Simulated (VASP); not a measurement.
# La2SnO in VASP: a series of runs, part 2 of 3

VASP 6.6.1.

## 3. Relaxation of cell and atoms, PBE

This run uses another cell than the first one, of 21.97 Å³/atom.

File INCAR:

```
PREC = Accurate ; ENCUT = 600
EDIFF = 1E-7 ; ISMEAR = 0
SIGMA = 0.15 ; LREAL = False
LASPH = True ; NELM = 200
ALGO = Normal ; ISIF = 3
LWAVE = False ; LCHARG = False
GGA = PE ; IBRION = 2
NSW = 36 ; EDIFFG = -0.08
GGA_COMPAT = False ; NELMIN = 4
LMAXMIX = 6
```

File KPOINTS:

```
regular mesh
0
Gamma
  3 3 3
```

File POSCAR:

```
La2SnO
1.0
    4.4824588100      0.0000000000      0.0000000000
    0.0000000000      4.4824588100      0.0000000000
    0.0000000000      0.0000000000      4.3746449300
La Sn O
2 1 1
Direct
    0.5000000000      0.0000000000      0.5000000000
    0.0000000000      0.5000000000      0.5000000000
    0.0000000000      0.0000000000      0.0000000000
    0.5000000000      0.5000000000      0.0000000000
```

Potentials or basis: VASP PAW PBE potentials, release 64 (La, Sn_d, O).

On the command line:

```sh
> cat potpaw_PBE.64/La/POTCAR potpaw_PBE.64/Sn_d/POTCAR potpaw_PBE.64/O/POTCAR > POTCAR
> mpirun -np 1 vasp_std > vasp.out
```

OUTCAR:

```text
PREC = Accurate
   ENCUT = 600
   EDIFF = 1E-7
   ISMEAR = 0
   LREAL = False
   LASPH = True
   NELM = 200
   ISIF = 3
   GGA = PE
   IBRION = 2
   NSW = 36
   EDIFFG = -0.08
   NELMIN = 4

 ion  position               nearest neighbor table
   1  0.500  0.000  0.500-   3 3.13   3 3.13   3 3.13   3 3.13   2 3.17   2 3.17   2 3.17   2 3.17

   2  0.000  0.500  0.500-   3 3.13   3 3.13   3 3.13   3 3.13   1 3.17   1 3.17   1 3.17   1 3.17

   3  0.000  0.000  0.000-   1 3.13   2 3.13   1 3.13   2 3.13   2 3.13   2 3.13   1 3.13   1 3.13

   4  0.500  0.500  0.000-

  LATTYP: Found a simple tetragonal cell.
 ALAT       =     4.4824588100
 C/A-ratio  =     0.9759476027

  Lattice vectors:

 A1 = (   4.4824588100,   0.0000000000,   0.0000000000)
 A2 = (   0.0000000000,   4.4824588100,   0.0000000000)
 A3 = (   0.0000000000,   0.0000000000,   4.3746449300)
[... 287 lines left out ...]
      5     -13.9931      2.00000
      6     -13.9412      2.00000
[... 157 lines left out ...]
     24       7.5613      0.00000
     25       7.7891      0.00000

[... ionic steps 4 to 7 ...]

--------------------------------------- Ionic step        8  -------------------------------------------

 number of electron      42.0000010 magnetization

------------------------ aborting loop because EDIFF is reached ----------------------------------------
[... 71 lines left out ...]
--------------------------------------- Ionic step       10  -------------------------------------------

 number of electron      41.9999993 magnetization

 Free energy of the ion-electron system (eV)
  ---------------------------------------------------
  ext. energy  EPLUGINS =         0.00000000
  ---------------------------------------------------
  free energy    TOTEN  =       -22.70008937 eV

  energy without entropy =      -22.67988156  energy(sigma->0) =      -22.68998547

 E-fermi :   8.0614     XC(G=0): -10.1886

 val. band max:        8.0473262931   @ k =   0.0000   0.0000   0.0000
 cond. band min:       8.1610972172   @ k =   0.3333   0.3333   0.0000
 fundamental gap:      0.1137709240
 Fermi energy:         8.0614336561

 k-point     1 :       0.0000    0.0000    0.0000
  band No.  band energies     occupation
      1     -24.7390      2.00000
      2     -24.6326      2.00000
      3     -12.3957      2.00000
      4     -12.3291      2.00000
      5     -12.3291      2.00000
      6     -12.3206      2.00000
[... 188 lines left out ...]
  FREE ENERGIE OF THE ION-ELECTRON SYSTEM (eV)
  ---------------------------------------------------
  free  energy   TOTEN  =       -22.7000893685 eV

  energy  without entropy=      -22.6798815620  energy(sigma->0) =      -22.68998547

 reached required accuracy - stopping structural energy minimisation
```

OSZICAR:

```text
N       E                     dE             d eps       ncg     rms          rms(c)
DAV:   1     0.488556209589E+03    0.48856E+03   -0.18774E+04   308   0.294E+03
DAV:   2     0.829890257803E+02   -0.40557E+03   -0.39962E+03   444   0.510E+02
DAV:   3    -0.601831578439E+01   -0.89007E+02   -0.88426E+02   516   0.234E+02
[... 138 lines left out ...]
DAV:   6    -0.227000857547E+02    0.81432E-05   -0.13724E-04   575   0.681E-02    0.899E-03
DAV:   7    -0.227000886841E+02   -0.29294E-05   -0.98812E-06   548   0.237E-02    0.510E-03
DAV:   8    -0.227000891419E+02   -0.45781E-06   -0.27626E-06   488   0.115E-02    0.111E-03
DAV:   9    -0.227000892994E+02   -0.15755E-06   -0.12055E-07   279   0.367E-03    0.470E-04
DAV:  10    -0.227000893685E+02   -0.69089E-07   -0.48458E-08   237   0.321E-03
  10 F= -.22700089E+02 E0= -.22689985E+02  d E =-.577130E+00
```

CONTCAR:

```text
La2SnO
   1.00000000000000
     5.4162638614788019    0.0000000000000000   -0.0000000000000000
    -0.0000000000000000    5.4162638614788019   -0.0000000000000000
    -0.0000000000000000   -0.0000000000000000    3.3934637885641945
  La              Sn              O
     2     1     1
Direct
     0.5000000000000000    0.0000000000000000    0.5000000000000000
     0.0000000000000000    0.5000000000000000    0.5000000000000000
     0.0000000000000000    0.0000000000000000    0.0000000000000000
     0.5000000000000000    0.5000000000000000    1.0000000000000000

  0.00000000E+00  0.00000000E+00  0.00000000E+00
  0.00000000E+00  0.00000000E+00  0.00000000E+00
  0.00000000E+00  0.00000000E+00  0.00000000E+00
  0.00000000E+00  0.00000000E+00  0.00000000E+00
```

Wall time 6.4 min (1 thread of Intel Xeon (Emerald Rapids), shared host); peak memory 0.23 GiB.

What came out:

```
Free energy                           : -22.7001 eV
Relaxed volume                        : 24.89 Å³/atom
Relaxed cell                          : a = 5.416 Å, b = 5.416 Å, c = 3.393 Å, α = 90.00°, β = 90.00°, γ = 90.00°
Space group after relaxing (to 0.1 Å) : P4/mmm (No. 123)
Energy gained by relaxing             : 593.5 meV/atom
Ionic steps                           : 10
Pressure after relaxing               : -0.1 GPa
Band gap on the k mesh                : 0.11 eV (least direct gap 0.29 eV)
```

Stress tensor (GPa, compression positive):
```
-0.36  0.00  0.00
 0.00 -0.36  0.00
 0.00  0.00  0.30
```

Step by step:
| step | energy change (eV) | largest force (eV/Å) | pressure (GPa) | volume (Å³) |
| --- | --- | --- | --- | --- |
| 1 | 0.0000 | 0.0000 | 8.47 | 87.90 |
| 2 | -0.8230 | 0.0000 | -1.53 | 103.27 |
| 3 | -0.9232 | 0.0000 | -5.61 | 114.27 |
| 4 | -1.4385 | 0.0000 | -6.49 | 116.73 |
| 5 | -1.6524 | 0.0000 | -7.30 | 117.72 |
| 6 | -1.7688 | 0.0000 | -8.29 | 118.50 |
| 7 | -1.7967 | 0.0000 | -7.74 | 118.24 |
| 8 | -2.3392 | 0.0000 | -2.45 | 103.67 |
| 9 | -2.3735 | 0.0000 | -0.39 | 99.96 |
| 10 | -2.3738 | 0.0000 | -0.14 | 99.55 |

Final structure:
```xyz
4
Lattice="5.4163 0.0000 0.0000 0.0000 5.4163 0.0000 0.0000 0.0000 3.3935" Properties=species:S:1:pos:R:3 pbc="T T T"
La    2.7081    0.0000    1.6967
La    0.0000    2.7081    1.6967
Sn    0.0000    0.0000    0.0000
O     2.7081    2.7081    3.3935
```

Levels at points of the mesh, in eV from the valence-band top:
| k point | band 18 | band 19 | band 20 | band 21 | band 22 | band 23 | band 24 | band 25 |
| --- | --- | --- | --- | --- | --- | --- | --- | --- |
| (0.00, 0.00, 0.00) | -0.99 | -0.60 | -0.53 | 0.00 | 0.29 | 0.29 | 1.14 | 1.85 |

Caveat: the k points lie up to 0.62 Å⁻¹ apart in the final cell; a cell axis changed by over 15 % at a fixed basis, so the end point is rough; spin-orbit coupling is left out, which moves the levels of the heavy elements.

## 4. Relaxation of cell and atoms, PBE

This run uses another cell than the first one, of 26.20 Å³/atom.

File INCAR:

```
SYSTEM = La2SnO
PREC     = Accurate       ! precision mode
ENCUT    = 600            ! plane-wave cutoff, eV
EDIFF    = 1E-7           ! SCF threshold, eV
ISMEAR   = 0              ! smearing method
SIGMA    = 0.15           ! smearing width, eV
LREAL    = .FALSE.        ! projectors in reciprocal space
LASPH    = .TRUE.         ! aspherical terms in the spheres
NELM     = 200            ! most SCF steps
ALGO     = Normal         ! electronic algorithm
ISIF     = 3              ! what is computed and relaxed
LWAVE    = .FALSE.        ! write WAVECAR
LCHARG   = .FALSE.        ! write CHGCAR
GGA      = PE             ! functional
IBRION   = 2              ! ionic algorithm
NSW      = 36             ! ionic steps
EDIFFG   = -0.08          ! ionic threshold
GGA_COMPAT= .FALSE.      
NELMIN   = 4            
LMAXMIX  = 6              ! l up to which the mixer works
```

File KPOINTS:

```
regular mesh
0
G
  3 3 3
  0 0 0
```

File POSCAR:

```
La2SnO
1.0
    4.2038529800      0.0000000000      0.0000000000
    0.0000000000      4.2038529800      0.0000000000
    0.0000000000      0.0000000000      5.9311122800
La Sn O
2 1 1
Direct
    0.0000000000      0.0000000000      0.0000000000
    0.5000000000      0.5000000000      0.5000000000
    0.5000000000      0.5000000000      0.0000000000
    0.0000000000      0.0000000000      0.5000000000
```

Potentials or basis: VASP PAW PBE potentials, release 64 (La, Sn_d, O).

On the command line:

```sh
> cat potpaw_PBE.64/La/POTCAR potpaw_PBE.64/Sn_d/POTCAR potpaw_PBE.64/O/POTCAR > POTCAR
> mpirun -np 1 vasp_std > vasp.out
```

OUTCAR:

```text
SYSTEM = La2SnO
   PREC = Accurate
   ENCUT = 600
   EDIFF = 1E-7
   ISMEAR = 0
   LREAL = .FALSE.
   LASPH = .TRUE.
   NELM = 200
   ISIF = 3
   GGA = PE
   IBRION = 2
   NSW = 36
   EDIFFG = -0.08
   NELMIN = 4

 ion  position               nearest neighbor table
   1  0.000  0.000  0.000-   3 2.97   3 2.97   3 2.97   3 2.97
   2  0.500  0.500  0.500-   3 2.97   3 2.97
   3  0.500  0.500  0.000-   2 2.97   2 2.97   1 2.97   1 2.97   1 2.97   1 2.97
   4  0.000  0.000  0.500-

  LATTYP: Found a simple tetragonal cell.
 ALAT       =     4.2038529800
 C/A-ratio  =     1.4108752871

  Lattice vectors:

 A1 = (   4.2038529800,   0.0000000000,   0.0000000000)
[... 169 lines left out ...]
  Direction    XX          YY          ZZ          XY          YZ          ZX
  --------------------------------------------------------------------------------------
  -------------------------------------------------------------------------------------
  Total        2.0994804      2.0994804      3.4125868      0.0000000      0.0000000     -0.0000000
  in kB       32.0915886     32.0915886     52.1630658      0.0000000      0.0000000     -0.0000000
  external PRESSURE =      38.7820810 kB  Pullay stress =       0.0000000 kB
[... 63 lines left out ...]
--------------------------------------- Ionic step        3  -------------------------------------------

 number of electron      42.0000011 magnetization

 Free energy of the ion-electron system (eV)
  ---------------------------------------------------
  ext. energy  EPLUGINS =         0.00000000
  ---------------------------------------------------
  free energy    TOTEN  =       -23.60379001 eV

  energy without entropy =      -23.59386549  energy(sigma->0) =      -23.59882775

 E-fermi :   6.9791     XC(G=0):  -9.6221

 val. band max:        6.8230651901   @ k =   0.3333   0.3333   0.0000
 cond. band min:       6.9991357001   @ k =   0.0000   0.0000   0.0000
 fundamental gap:      0.1760705100
 Fermi energy:         6.9790726350

 k-point     1 :       0.0000    0.0000    0.0000
  band No.  band energies     occupation
      1     -26.1725      2.00000
      2     -25.3334      2.00000
      3     -13.4897      2.00000
      4     -13.4662      2.00000
      5     -13.4200      2.00000
      6     -13.4003      2.00000
[... 188 lines left out ...]
  FREE ENERGIE OF THE ION-ELECTRON SYSTEM (eV)
  ---------------------------------------------------
  free  energy   TOTEN  =       -23.6037900135 eV

  energy  without entropy=      -23.5938654859  energy(sigma->0) =      -23.59882775

 reached required accuracy - stopping structural energy minimisation
```

OSZICAR:

```text
N       E                     dE             d eps       ncg     rms          rms(c)
DAV:   1     0.490738189395E+03    0.49074E+03   -0.19091E+04   308   0.283E+03
DAV:   2     0.806762319605E+02   -0.41006E+03   -0.40492E+03   444   0.489E+02
DAV:   3    -0.100901422697E+02   -0.90766E+02   -0.90091E+02   492   0.226E+02
[... 38 lines left out ...]
DAV:   9    -0.236037900669E+02   -0.25011E-05   -0.78504E-06   573   0.241E-02    0.208E-03
DAV:  10    -0.236037903740E+02   -0.30710E-06   -0.15763E-06   512   0.854E-03    0.158E-03
DAV:  11    -0.236037902284E+02    0.14566E-06   -0.25465E-07   367   0.333E-03    0.466E-04
DAV:  12    -0.236037900005E+02    0.22785E-06   -0.36021E-08   288   0.237E-03    0.279E-04
DAV:  13    -0.236037900135E+02   -0.12940E-07   -0.78820E-09   280   0.159E-03
   3 F= -.23603790E+02 E0= -.23598828E+02  d E =-.768922E-01
```

Run time: 2 min. Hardware: 1 thread of Intel Xeon 8481C, shared host; peak memory 0.26 GiB.

What came out:

```yaml
Free_energy: -23.6038 eV
Relaxed_volume: 27.79 Å³/atom
Relaxed_cell: a = 4.273 Å, b = 4.273 Å, c = 6.089 Å, α = 90.00°, β = 90.00°, γ = 90.00°
Space_group_after_relaxing_to_0.1_Å: P4/mmm (No. 123)
Energy_gained_by_relaxing: 19.2 meV/atom
Ionic_steps: 3
Pressure_after_relaxing: -0.1 GPa
Band_gap_on_the_k_mesh: zero (bands 21 and 22 overlap by 0.97 eV)
```

Step by step:
```
step  energy change (eV)  largest force (eV/Å)  pressure (GPa)  volume (Å³)
   1              0.0000                0.0000            3.88       104.82
   2             -0.0570                0.0000           -1.77       114.73
   3             -0.0769                0.0000           -0.06       111.18
```

Final structure:
```xyz
4
Lattice="4.2729 0.0000 0.0000 0.0000 4.2729 0.0000 0.0000 0.0000 6.0895" Properties=species:S:1:pos:R:3 pbc="T T T"
La    0.0000    0.0000    0.0000
La    2.1365    2.1365    3.0447
Sn    2.1365    2.1365    0.0000
O     0.0000    0.0000    3.0447
```

Caveat: the k points lie up to 0.49 Å⁻¹ apart in the final cell, too coarse for converged energies and pressures of a metal; spin-orbit coupling is left out, which moves the levels of the heavy elements.

## 5. Single point, PBE

This run uses another cell than the first one, of 27.88 Å³/atom.

File INCAR:

```
PREC = Accurate
ENCUT = 600
EDIFF = 1E-6
ISMEAR = 0
SIGMA = 0.15
LREAL = False
LASPH = True
NELM = 200
ALGO = Normal
ISIF = 2
LWAVE = False
LCHARG = False
GGA = PE
NBANDS = 29
GGA_COMPAT = False
LMAXMIX = 6
```

File KPOINTS:

```
Automatic mesh
0
Gamma
  4 4 3
```

File POSCAR:

```
La2SnO
1.0
    4.2869880403      0.0000000000      0.0000000000
    0.0000000000      4.2869880403      0.0000000000
    0.0000000000      0.0000000000      6.0681526172
La Sn O
2 1 1
Direct
    0.0000000000      0.0000000000      0.5000000000
    0.5000000000      0.5000000000      0.0000000000
    0.5000000000      0.5000000000      0.5000000000
    0.0000000000      0.0000000000      0.0000000000
```

On the command line:

```sh
> cat potpaw_PBE.64/La/POTCAR potpaw_PBE.64/Sn_d/POTCAR potpaw_PBE.64/O/POTCAR > POTCAR
> mpirun -np 1 vasp_std > vasp.out
```

Wall time 46 s (1 thread of Intel Xeon 8481C, shared host); peak memory 0.27 GiB.

Results (log left out):

```yaml
Free_energy: -23.5494 eV
Pressure: 0.3 GPa
Band_gap_on_the_k_mesh: zero (bands 21 and 22 overlap by 0.83 eV)
```

Stress tensor (GPa, compression positive):
```
0.07 0.00 0.00
0.00 0.07 0.00
0.00 0.00 0.61
```

Levels at points of the mesh, in eV from the Fermi level:
| k point | band 19 | band 20 | band 21 | band 22 | band 23 | band 24 |
| --- | --- | --- | --- | --- | --- | --- |
| (0.00, 0.00, 0.00) | -0.57 | -0.05 | 0.72 | 0.72 | 0.75 | 1.25 |
| (0.50, 0.00, 0.00) | -2.56 | -1.15 | -0.89 | 0.91 | 1.30 | 1.37 |
| (0.50, 0.50, 0.00) | -0.58 | -0.58 | -0.11 | -0.11 | 0.44 | 1.45 |

Caveat: the k points lie up to 0.37 Å⁻¹ apart, too coarse for converged energies and pressures of a metal; spin-orbit coupling is left out, which moves the levels of the heavy elements.

(Continued in part 3 of 3.)

The gap in the log of VASP goes by the Fermi energy; the results here count the filled bands.